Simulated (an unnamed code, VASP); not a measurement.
**Two plane-wave programs on ZrH2**

Contents of INCAR:

```
PREC = Accurate
ENCUT = 500
EDIFF = 1E-7
ISMEAR = 0
SIGMA = 0.1
LREAL = F
LASPH = T
NELM = 120
ALGO = Normal
ISIF = 3
LWAVE = F
LCHARG = F
GGA = PE
IBRION = 2
NSW = 100
EDIFFG = -0.01
GGA_COMPAT = F
NELMIN = 4
```

KPOINTS

```
Automatic mesh
0
Gamma
  10 10 10
```

File POSCAR:

```
ZrH2
1.0
    0.0000000000      3.2072259212      3.2072259212
    3.2072259212      0.0000000000      3.2072259212
    3.2072259212      3.2072259212      0.0000000000
Zr H
2 4
Direct
    0.5000000000      0.5000000000      0.5000000000
    0.0000000000      0.0000000000      0.0000000000
    0.1664637120      0.5006088639      0.1664637120
    0.1664637120      0.1664637120      0.1664637120
    0.5006088639      0.1664637120      0.1664637120
    0.1664637120      0.1664637120      0.5006088639
```

Input for the unnamed code:

```yaml
crystal:
  lattice:
    - [0.0, 3.2072259212, 3.2072259212]
    - [3.2072259212, 0.0, 3.2072259212]
    - [3.2072259212, 3.2072259212, 0.0]
  atoms:
    - { symbol: Zr, position: [0.5, 0.5, 0.5] }
    - { symbol: Zr, position: [0.0, 0.0, 0.0] }
    - { symbol: H, position: [0.166463712, 0.5006088639, 0.166463712] }
    - { symbol: H, position: [0.166463712, 0.166463712, 0.166463712] }
    - { symbol: H, position: [0.5006088639, 0.166463712, 0.166463712] }
    - { symbol: H, position: [0.166463712, 0.166463712, 0.5006088639] }
basis:
  ecutwfc: 420
kpoints:
  mp_grid: { grid: [10, 10, 10] }
hamiltonian:
  xc: pbe
scf:
  occupations: { method: gaussian, width: 0.1 }
output:
  forces: true
  stress: true
  eigenvalues: true
  write_density: true
  write_potential: true
  elf: true
  volumetric_format: npy
relax:
  adjacent_minimum: "off"
  f_tol: 0.01
  max_steps: 80
  cell: { stress_tol: 0.05 }
```

Alike in both runs: task relaxation of cell and atoms; functional PBE; k mesh 10 × 10 × 10; occupations gaussian, width 0.1 eV; no spin polarisation.

```csv
,VASP,unnamed code
version,VASP 6.6.1,unnamed code
potentials or method,"VASP PAW PBE potentials, release 64 (Zr_sv, H)","scalar-relativistic, plane waves, PAW"
plane-wave cutoff (eV),500,420
valence electrons in the cell,28,28
```

VASP gave:

```
gap on the k mesh at the Fermi level, each at its own relaxed structure (eV)  : none
relaxed volume (Å³/atom)                                                      : 11.00
relaxed length of the cell vector where the two differ most in proportion (Å) : 4.536
```

**Question.** Which values does the unnamed code return?

**Answer.** gap on the k mesh at the Fermi level, each at its own relaxed structure (eV): none; relaxed volume (Å³/atom): 11.03; relaxed length of the cell vector where the two differ most in proportion (Å): 4.540.

A gap of «none» marks a metal or a gap that the smearing closes.

Noted on VASP's run: the relaxation stopped at its first step, so nothing moved.

Cost of the runs:

- unnamed code: 52 s of wall time on 1 thread of an Arm Neoverse N1, started by `dft run input.yaml --threads 1 --pin off --max-ram 2560MiB --backend cpu --events-out ev --progress --plain --runs-dir out`.

Each time is that of a single run on a host shared with other jobs, which can slow it. The unnamed code's time covers its whole relaxation, of 4 steps. The unnamed code was a development build.
